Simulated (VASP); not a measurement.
A run of VASP 6.6.1 is set up as follows.

File INCAR:

```
SYSTEM = Sn3O2
PREC     = Accurate       ! precision mode
ENCUT    = 520            ! plane-wave cutoff, eV
EDIFF    = 1E-7           ! SCF threshold, eV
ISMEAR   = 0              ! smearing method
SIGMA    = 0.1            ! smearing width, eV
LREAL    = .False.        ! projectors in reciprocal space
LASPH    = .True.         ! aspherical terms in the spheres
NELM     = 100            ! most SCF steps
ALGO     = Normal         ! electronic algorithm
ISIF     = 2              ! what is computed and relaxed
LWAVE    = .False.        ! write WAVECAR
LCHARG   = .False.        ! write CHGCAR
GGA      = PE             ! functional
NBANDS   = 35             ! bands
```

The input KPOINTS:

```
regular mesh
0
Gamma
  12 12 4
  0 0 0
```

The input POSCAR:

```
Sn3O2
1.0
    3.3261988945      0.0000000000      0.0000000000
   -1.6630994473      2.8805727407      0.0000000000
    0.0000000000      0.0000000000     10.3047901778
Sn O
3 2
Direct
    0.0000000000      0.0000000000      0.0000000000
    0.3333333333      0.6666666667      0.6556227889
    0.6666666667      0.3333333333      0.3443772111
    0.3333333333      0.6666666667      0.2265727342
    0.6666666667      0.3333333333      0.7734272658
```

Potentials or basis: VASP PAW PBE potentials, release 64 (Sn_d, O).

Run with:

```sh
$ cat potpaw_PBE.64/Sn_d/POTCAR potpaw_PBE.64/O/POTCAR > POTCAR
$ mpirun -np 1 vasp_std > vasp.out
```

(1) What does it give for the band gap on the k mesh?

(2) What does it give for the largest force?

(3) What does it give for the pressure?

## Answers

(1) zero (bands 27 and 28 overlap by 2.14 eV).

(2) 0.048 eV/Å.

(3) 0.1 GPa.

Caveat: spin-orbit coupling is left out, which moves the levels of the heavy elements.

The PBE single point behind this (5 atoms in its input) took 2.3 min of wall time on one MPI rank of Intel Xeon 6975P-C (Granite Rapids). The host was shared, so the time is rough.
